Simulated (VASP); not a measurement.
# MoS2 in VASP: further runs

Aim: see how the results for MoS2 move with the level of theory and the settings. Levels: PBEsol+D3(BJ), LDA, PBEsol. Tasks: single point.

Program: VASP 6.6.1. These are calculated values, not measurements. Logs are shortened: lines on timing, memory, paths and dates and some standing lists are left out, and cuts for length are marked.

**1. The cell of the first run**

The cell holds a slab with vacuum, 3 atoms: a = 3.117 Å, b = 3.117 Å, c = 17.323 Å, α = 90.00°, β = 90.00°, γ = 120.00°.

**2. Single point, PBEsol+D3(BJ)**

INCAR

```
SYSTEM = MoS2
ALGO = Normal ; EDIFF = 1E-6
ENCUT = 500 ; GGA = PS
GGA_COMPAT = .False. ; ISIF = 2
ISMEAR = -1 ; IVDW = 12
LASPH = .True. ; LCHARG = .False.
LREAL = .False. ; LWAVE = .False.
NBANDS = 20 ; NELM = 120
PREC = Accurate ; SIGMA = 0.05
```

KPOINTS

```
k-points
0
Gamma
  12 12 2
  0 0 0
```

POSCAR

```
MoS2
1.0
    3.1166350438     -0.0000028256      0.0000000000
   -1.5583150749      2.6990865351      0.0000000000
    0.0000000000      0.0000000000     17.3225044282
Mo S
1 2
Direct
    0.0000000000      0.0000000000      0.0000000000
    0.3333333333      0.6666666667      0.0902922745
    0.3333333333      0.6666666667      0.9097077255
```

Potentials or basis: VASP PAW PBE potentials, release 64 (Mo_sv, S).

On the command line:

```
$ cat potpaw_PBE.64/Mo_sv/POTCAR potpaw_PBE.64/S/POTCAR > POTCAR
$ mpirun -np 1 vasp_std > vasp.out
```

OUTCAR:

```text
SYSTEM = MoS2
   EDIFF = 1E-6
   ENCUT = 500
   GGA = PS
   ISIF = 2
   ISMEAR = -1
   IVDW = 12
   LASPH = .True.
   LREAL = .False.
   NELM = 120
   PREC = Accurate
 IVDW          = 12

 ion  position               nearest neighbor table
   1  0.000  0.000  0.000-   2 2.38   3 2.38   2 2.38   3 2.38   2 2.38   3 2.38
   2  0.333  0.667  0.090-   1 2.38   1 2.38   1 2.38
   3  0.333  0.667  0.910-   1 2.38   1 2.38   1 2.38

  LATTYP: Found a hexagonal cell.
 ALAT       =     3.1166350438
 C/A-ratio  =     5.5580792055

  Lattice vectors:

 A1 = (   3.1166350438,  -0.0000028256,   0.0000000000)
 A2 = (  -1.5583150749,   2.6990865351,   0.0000000000)
 A3 = (   0.0000000000,   0.0000000000,  17.3225044282)

Analysis of symmetry for initial positions (statically):
=====================================================================
 Subroutine PRICEL returns:
 Original cell was already a primitive cell.

 Routine SETGRP: Setting up the symmetry group for a
 hexagonal supercell.

 Subroutine GETGRP returns: Found 12 space group operations
 (whereof 12 operations were pure point group operations)
 out of a pool of 24 trial point group operations.

The static configuration has the point symmetry D_3h.

Analysis of symmetry for dynamics (positions and initial velocities):
=====================================================================
 Subroutine PRICEL returns:
 Original cell was already a primitive cell.

 Routine SETGRP: Setting up the symmetry group for a
 hexagonal supercell.

 Subroutine GETGRP returns: Found 12 space group operations
 (whereof 12 operations were pure point group operations)
 out of a pool of 24 trial point group operations.

The dynamic configuration has the point symmetry D_3h.

 Subroutine INISYM returns: Found 12 space group operations
 (whereof 12 operations are pure point group operations),
 and found     1 'primitive' translations

----------------------------------------------------------------------------------------

                                     Primitive cell

  volume of cell :     145.7180

  direct lattice vectors                    reciprocal lattice vectors
     3.116635044 -0.000002826  0.000000000     0.320859038  0.185247664  0.000000000
    -1.558315075  2.699086535  0.000000000     0.000000336  0.370495911  0.000000000
     0.000000000  0.000000000 17.322504428     0.000000000  0.000000000  0.057728373

  length of vectors
     3.116635044  3.116635044 17.322504428     0.370495911  0.370495911  0.057728373

  position of ions in fractional coordinates (direct lattice)
     0.000000000  0.000000000  0.000000000
     0.333333333  0.666666667  0.090292275
     0.333333333  0.666666667  0.909707725

  ion indices of the primitive-cell ions
   primitive index   ion index
                 1           1
                 2           2
                 3           3

----------------------------------------------------------------------------------------

 KPOINTS: k-points

Automatic generation of k-mesh.
 Grid dimensions read from file:
 generate k-points for:   12   12    2

 Generating k-lattice:

  Cartesian coordinates                     Fractional coordinates (reciprocal lattice)
     0.026738253  0.015437305  0.000000000     0.083333333  0.000000000  0.000000000
     0.000000028  0.030874659  0.000000000     0.000000000  0.083333333  0.000000000
     0.000000000  0.000000000  0.028864187     0.000000000  0.000000000  0.500000000

  Length of vectors
     0.030874659  0.030874659  0.028864187

  Shift w.r.t. Gamma in fractional coordinates (k-lattice)
     0.000000000  0.000000000  0.000000000

 Subroutine IBZKPT returns following result:
 ===========================================

 Found     38 irreducible k-points:

 Following reciprocal coordinates:
            Coordinates               Weight
  0.000000  0.000000  0.000000      1.000000
  0.083333 -0.000000  0.000000      6.000000
  0.166667 -0.000000  0.000000      6.000000
  0.250000 -0.000000  0.000000      6.000000
  0.333333 -0.000000  0.000000      6.000000
  0.416667 -0.000000  0.000000      6.000000
[... 16 lines left out ...]
  0.250000 -0.000000  0.500000      6.000000
  0.333333 -0.000000  0.500000      6.000000
 [... further k-points ...]
   k-points           NKPTS =     38   k-points in BZ     NKDIM =     38   number of bands    NBANDS=     20
   number of dos      NEDOS =    301   number of ions     NIONS =      3
   total plane-waves  NPLWV =  72576
   dimension x,y,z NGX =    24 NGY =   24 NGZ =  126
   dimension x,y,z NGXF=    48 NGYF=   48 NGZF=  252
   ions per type =               1   2
   NGX,Y,Z   is equivalent  to a cutoff of  12.80, 12.80, 12.09 a.u.
   NGXF,Y,Z  is equivalent  to a cutoff of  25.60, 25.60, 24.18 a.u.
 SYSTEM =  MoS2
   PREC   = accura    normal or accurate (medium, high low for compatibility)
   ISTART =      0    job   : 0-new  1-cont  2-samecut
   ICHARG =      2    charge: 1-file 2-atom 10-const
   ISPIN  =      1    spin polarized calculation?
   LNONCOLLINEAR =      F non collinear calculations
   LSORBIT =      F    spin-orbit coupling
   LASPH  =      T    aspherical Exc in radial PAW
   ENCUT  =  500.0 eV  36.75 Ry    6.06 a.u.   5.68  5.68 31.58*2*pi/ulx,y,z
   NELM   =    120;   NELMIN=  2; NELMDL= -5     # of ELM steps
   EDIFF  = 0.1E-05   stopping-criterion for ELM
   LREAL  =      F    real-space projection
   EDIFFG = 0.1E-04   stopping-criterion for IOM
   NSW    =      0    number of steps for IOM
   IBRION =     -1    ionic relax: 0-MD 1-quasi-New 2-CG
   NFREE  =      0    steps in history (QN), initial steepest desc. (CG)
   ISIF   =      2    stress and relaxation
   ISYM   =      2    0-nonsym 1-usesym 2-fastsym
   POTIM  = 0.5000    time-step for ionic-motion
   TEBEG  =    0.0;   TEEND  =   0.0 temperature during run
   PSTRESS=    0.0 pullay stress
   NELECT =      26.0000    total number of electrons
   NUPDOWN=      -1.0000    fix difference up-down
   EMIN   =  10.00;   EMAX   =-10.00  energy-range for DOS
   EFERMI =   0.00;   METHOD = LEGACY
   ISMEAR =    -1;   SIGMA  =   0.05  broadening in eV -4-tet -1-fermi 0-gaus
   EFERMI_NEDOS =   21; number of points for ismear=-14 and -15
   IALGO  =     38    algorithm
   IMIX   =      4    mixing-type and parameters
     AMIX     =   0.40;   BMIX     =  1.00
     AMIX_MAG =   1.60;   BMIX_MAG =  1.00
  volume/ion in A,a.u.               =      48.57       327.78
  Fermi-wavevector in a.u.,A,eV,Ry     =   0.921640  1.741648 11.557077  0.849421
  Thomas-Fermi vector in A             =   2.047079
   LORBIT       =      0    0 simple, 1 ext, 2 COOP (PROOUT), +10 PAW based schemes
   GGA     = PS    functional components
   LHFCALC =     F    Hartree Fock is set to
   AEXX    =    0.0000 exact exchange contribution
   IVDW    =    12    specifies the selected vdW correction
   LEPSILON=     F    determine dielectric tensor
   LRPA    =     F    only Hartree local field effects (RPA)
 non-spin polarized calculation
  energy-cutoff  :      500.00
  volume of cell :      145.72
 maximum number of plane-waves:      3724
 NGX is ok and might be reduce to    24

 number of electron      25.9999997 magnetization

 Free energy of the ion-electron system (eV)
  ---------------------------------------------------
  ext. energy  EPLUGINS =         0.00000000
  ---------------------------------------------------
  free energy    TOTEN  =       -23.41892084 eV

  energy without entropy =      -23.41892084  energy(sigma->0) =      -23.41892084

 E-fermi :  -0.3315     XC(G=0):  -4.5052

 val. band max:       -1.2585382864   @ k =   0.3333   0.3333   0.0000
 cond. band min:       0.6430900501   @ k =   0.3333   0.3333   0.5000
 fundamental gap:      1.9016283366
 Fermi energy:        -0.3314686936

 k-point     1 :       0.0000    0.0000    0.0000
  band No.  band energies     occupation
      1     -61.9414      2.00000
      2     -36.1720      2.00000
      3     -35.8755      2.00000
      4     -35.8755      2.00000
      5     -15.5649      2.00000
      6     -14.2070      2.00000
[... 12 lines left out ...]
     19       4.4713      0.00000
     20       5.1653      0.00000

 k-point     2 :       0.0833   -0.0000    0.0000
  band No.  band energies     occupation
      1     -61.9381      2.00000
      2     -36.1656      2.00000
      3     -35.9078      2.00000
      4     -35.8828      2.00000
      5     -15.4516      2.00000
      6     -14.1599      2.00000
[... 12 lines left out ...]
     19       4.6126      0.00000
     20       5.5237      0.00000

 k-point     3 :       0.1667   -0.0000    0.0000
  band No.  band energies     occupation
      1     -61.9289      2.00000
      2     -36.1481      2.00000
      3     -35.9952      2.00000
      4     -35.9026      2.00000
      5     -15.1286      2.00000
      6     -14.0258      2.00000
[... 12 lines left out ...]
     19       5.0227      0.00000
     20       6.0098      0.00000

 k-point     4 :       0.2500   -0.0000    0.0000
  band No.  band energies     occupation
      1     -61.9163      2.00000
      2     -36.1241      2.00000
      3     -36.1128      2.00000
      4     -35.9295      2.00000
      5     -14.6477      2.00000
      6     -13.8279      2.00000
[... 12 lines left out ...]
     19       5.6496      0.00000
     20       6.5728      0.00000

 k-point     5 :       0.3333   -0.0000    0.0000
  band No.  band energies     occupation
      1     -61.9037      2.00000
      2     -36.2283      2.00000
      3     -36.1000      2.00000
      4     -35.9563      2.00000
      5     -14.1020      2.00000
      6     -13.6087      2.00000
[... 12 lines left out ...]
     19       6.2762      0.00000
     20       6.7474      0.00000

 k-point     6 :       0.4167   -0.0000    0.0000
  band No.  band energies     occupation
      1     -61.8945      2.00000
      2     -36.3116      2.00000
      3     -36.0823      2.00000
      4     -35.9759      2.00000
      5     -13.6399      2.00000
      6     -13.4310      2.00000
[... 12 lines left out ...]
     19       6.5007      0.00000
     20       6.7945      0.00000

 k-point     7 :       0.5000   -0.0000    0.0000
  band No.  band energies     occupation
      1     -61.8911      2.00000
      2     -36.3419      2.00000
      3     -36.0758      2.00000
      4     -35.9830      2.00000
      5     -13.4517      2.00000
      6     -13.3615      2.00000
[... 12 lines left out ...]
     19       6.6219      0.00000
     20       7.1131      0.00000
[... 277 lines left out ...]
 k-point    20 :       0.0000    0.0000    0.5000
  band No.  band energies     occupation
      1     -61.9414      2.00000
      2     -36.1720      2.00000
      3     -35.8755      2.00000
      4     -35.8755      2.00000
      5     -15.5649      2.00000
      6     -14.2070      2.00000
[... 12 lines left out ...]
     19       4.3299      0.00000
     20       5.2870      0.00000

 k-point    21 :       0.0833   -0.0000    0.5000
  band No.  band energies     occupation
      1     -61.9381      2.00000
      2     -36.1656      2.00000
      3     -35.9078      2.00000
      4     -35.8828      2.00000
      5     -15.4516      2.00000
      6     -14.1599      2.00000
[... 12 lines left out ...]
     19       4.5168      0.00000
     20       5.7365      0.00000

 k-point    22 :       0.1667   -0.0000    0.5000
  band No.  band energies     occupation
      1     -61.9289      2.00000
      2     -36.1481      2.00000
      3     -35.9952      2.00000
      4     -35.9026      2.00000
      5     -15.1286      2.00000
      6     -14.0258      2.00000
[... 12 lines left out ...]
     19       4.9418      0.00000
     20       6.1364      0.00000

 k-point    23 :       0.2500   -0.0000    0.5000
  band No.  band energies     occupation
      1     -61.9163      2.00000
      2     -36.1241      2.00000
      3     -36.1128      2.00000
      4     -35.9295      2.00000
      5     -14.6477      2.00000
      6     -13.8279      2.00000
[... 12 lines left out ...]
     19       5.5240      0.00000
     20       6.7256      0.00000

 k-point    24 :       0.3333   -0.0000    0.5000
  band No.  band energies     occupation
      1     -61.9037      2.00000
      2     -36.2283      2.00000
      3     -36.1000      2.00000
      4     -35.9563      2.00000
      5     -14.1020      2.00000
      6     -13.6087      2.00000
[... 12 lines left out ...]
     19       6.2173      0.00000
     20       6.7642      0.00000

 [... further k-points ...]

------------------------ aborting loop because EDIFF is reached ----------------------------------------

 Edisp (eV)   -0.75224

 E8    (eV) :    -0.4921

  FORCE on cell =-STRESS in cart. coord.  units (eV):
  Direction    XX          YY          ZZ          XY          YZ          ZX
  --------------------------------------------------------------------------------------
  -------------------------------------------------------------------------------------
  Total      -0.00166    -0.00166    -0.03167     0.00000     0.00000     0.00000
  in kB      -0.01827    -0.01827    -0.34820     0.00000     0.00000     0.00000
  external pressure =       -0.13 kB  Pullay stress =        0.00 kB

 VOLUME and BASIS-vectors are now :
 -----------------------------------------------------------------------------
  energy-cutoff  :      500.00
  volume of cell :      145.72
      direct lattice vectors                 reciprocal lattice vectors
     3.116635044 -0.000002826  0.000000000     0.320859038  0.185247664  0.000000000
    -1.558315075  2.699086535  0.000000000     0.000000336  0.370495911  0.000000000
     0.000000000  0.000000000 17.322504428     0.000000000  0.000000000  0.057728373

 POSITION                                       TOTAL-FORCE (eV/Angst)
 -----------------------------------------------------------------------------------
      0.00000      0.00000      0.00000         0.000000      0.000000      0.000000
      0.00000      1.79939      1.56409        -0.000000     -0.000000      0.001000
      0.00000      1.79939     15.75842        -0.000000      0.000000     -0.001000
 -----------------------------------------------------------------------------------
    total drift:                                0.000000     -0.000000     -0.000000

  FREE ENERGIE OF THE ION-ELECTRON SYSTEM (eV)
  ---------------------------------------------------
  free  energy   TOTEN  =       -24.1711610197 eV

  energy  without entropy=      -24.1711610190  energy(sigma->0) =      -24.17116102
```

Run time: 2.5 min. Hardware: 1 thread of Intel Xeon (Emerald Rapids), shared host; peak memory 0.31 GiB.

Results:

```yaml
Free_energy: -24.1712 eV
Band_gap_on_the_k_mesh: 1.90 eV
Dispersion_energy_per_atom: -0.251 eV
```

Levels at points of the mesh, in eV from the valence-band top:
```csv
k point,band 10,band 11,band 12,band 13,band 14,band 15,band 16,band 17
"(0.00, 0.00, 0.00)",-1.95,-1.42,-1.42,-0.17,2.95,2.95,3.21,3.21
"(0.50, 0.00, 0.00)",-3.20,-2.01,-0.83,-0.68,2.50,2.98,3.98,4.53
"(0.00, 0.00, 0.50)",-1.95,-1.42,-1.42,-0.17,2.95,2.95,3.21,3.21
"(0.50, 0.00, 0.50)",-3.20,-2.01,-0.83,-0.68,2.50,2.98,3.98,4.53
```

Caveat: there is no dipole correction, which matters where the two faces differ; the PAW data sets were made with another functional, which shifts forces and pressure a little.

**3. Single point, LDA**

This run uses another cell than the first one.

INCAR

```
SYSTEM = MoS2
PREC = Accurate
ENCUT = 500
EDIFF = 1E-6
ISMEAR = -1
SIGMA = 0.05
LREAL = .False.
LASPH = .True.
NELM = 120
ALGO = Normal
ISIF = 2
LWAVE = .False.
LCHARG = .False.
NBANDS = 20
GGA_COMPAT = .False.
```

KPOINTS

```
Automatic mesh
0
Gamma
  12 12 2
  0 0 0
```

POSCAR

```
MoS2
1.0
    3.1199592553     -0.0000028286      0.0000000000
   -1.5599771780      2.7019653882      0.0000000000
    0.0000000000      0.0000000000     17.3367201291
Mo S
1 2
Direct
    0.0000000000      0.0000000000      0.0000000000
    0.3333333333      0.6666666667      0.0895686972
    0.3333333333      0.6666666667      0.9104313028
```

Potentials or basis: VASP PAW LDA potentials, release 64 (Mo_sv, S).

On the command line:

```
$ cat potpaw_LDA.64/Mo_sv/POTCAR potpaw_LDA.64/S/POTCAR > POTCAR
$ mpirun -np 1 vasp_std > vasp.out
```

It took 2.2 min on 1 thread of Intel Xeon (Emerald Rapids), shared host; peak memory 0.26 GiB.

The run converged. Its results:

* Free energy: -24.3665 eV
* Largest force: 0.016 eV/Å
* Band gap on the k mesh: 1.87 eV

Forces in eV/Å, atoms in the order of the input:
```
Mo   0.000  0.000  0.000
S    0.000  0.000  0.016
S    0.000  0.000 -0.016
```

Levels at points of the mesh, in eV from the valence-band top:
```
           k point  band 9  band 10  band 11  band 12  band 13  band 14  band 15  band 16  band 17  band 18
(0.00, 0.00, 0.00)   -2.63    -1.89    -1.45    -1.45    -0.11     2.96     2.96     3.25     3.25     5.58
(0.50, 0.00, 0.00)   -4.20    -3.23    -1.92    -0.83    -0.63     2.48     2.98     3.99     4.58     6.23
(0.00, 0.00, 0.50)   -2.63    -1.89    -1.45    -1.45    -0.11     2.96     2.96     3.25     3.25     5.68
(0.50, 0.00, 0.50)   -4.20    -3.23    -1.92    -0.83    -0.63     2.48     2.98     3.99     4.58     6.23
```

Caveat: there is no dipole correction, which matters where the two faces differ.

**4. Single point, PBEsol**

This run uses another cell than the first one.

INCAR

```
  PREC = Accurate
  ENCUT = 500
  EDIFF = 1E-6
  ISMEAR = -1
  SIGMA = 0.05
  LREAL = F
  LASPH = T
  NELM = 120
  ALGO = Normal
  ISIF = 2
  LWAVE = F
  LCHARG = T
  GGA = PS
  LELF = T
  LVHAR = T
  NBANDS = 20
  GGA_COMPAT = F
```

KPOINTS

```
regular mesh
0
Gamma
  12 12 2
```

POSCAR

```
MoS2
1.0
    3.1414884299     -0.0000028481      0.0000000000
   -1.5707417484      2.7206102101      0.0000000000
    0.0000000000      0.0000000000     17.3372206618
Mo S
1 2
Direct
    0.0000000000      0.0000000000      0.0000000000
    0.3333333333      0.6666666667      0.0898692410
    0.3333333333      0.6666666667      0.9101307590
```

Potentials or basis: VASP PAW PBE potentials, release 64 (Mo_sv, S).

On the command line:

```
$ cat potpaw_PBE.64/Mo_sv/POTCAR potpaw_PBE.64/S/POTCAR > POTCAR
$ mpirun -np 1 vasp_std > vasp.out
```

Wall time 1.9 min (1 thread of Intel Xeon (Emerald Rapids), shared host); peak memory 0.3 GiB.

Results (log left out):

- Free energy: -23.4248 eV
- Band gap on the k mesh: 1.81 eV

Levels at points of the mesh, in eV from the valence-band top:
```
           k point  band 11  band 12  band 13  band 14  band 15  band 16
(0.00, 0.00, 0.00)    -1.46    -1.46    -0.08     2.90     2.90     3.17
(0.50, 0.00, 0.00)    -1.93    -0.88    -0.66     2.41     2.92     3.97
(0.00, 0.00, 0.50)    -1.46    -1.46    -0.08     2.90     2.90     3.17
(0.50, 0.00, 0.50)    -1.93    -0.88    -0.66     2.41     2.92     3.97
```

Caveat: there is no dipole correction, which matters where the two faces differ; the PAW data sets were made with another functional, which shifts forces and pressure a little.

**5. Summary**

```csv
level,potentials or basis,cell,gap on the mesh (eV)
PBEsol+D3(BJ),"VASP PAW PBE potentials, release 64 (Mo_sv, S)","a = 3.117, b = 3.117, c = 17.323 Å, angles 90.0, 90.0, 120.0°, 3 atoms, atomic positions A",1.90
LDA,"VASP PAW LDA potentials, release 64 (Mo_sv, S)","a = 3.120, b = 3.120, c = 17.337 Å, angles 90.0, 90.0, 120.0°, 3 atoms, atomic positions B",1.87
PBEsol,"VASP PAW PBE potentials, release 64 (Mo_sv, S)","a = 3.141, b = 3.141, c = 17.337 Å, angles 90.0, 90.0, 120.0°, 3 atoms, atomic positions C",1.81
```

Alike in all rows: task single point; no spin polarisation; k mesh 12 × 12 × 2; cutoff (eV) 500; smearing fermi-dirac 0.05 eV.

Caveats: there is no dipole correction, which matters where the two faces differ; the PAW data sets were made with another functional, which shifts forces and pressure a little (at least some runs).

Total energies depend on the potentials used, so only differences within one code and one set of settings carry meaning.
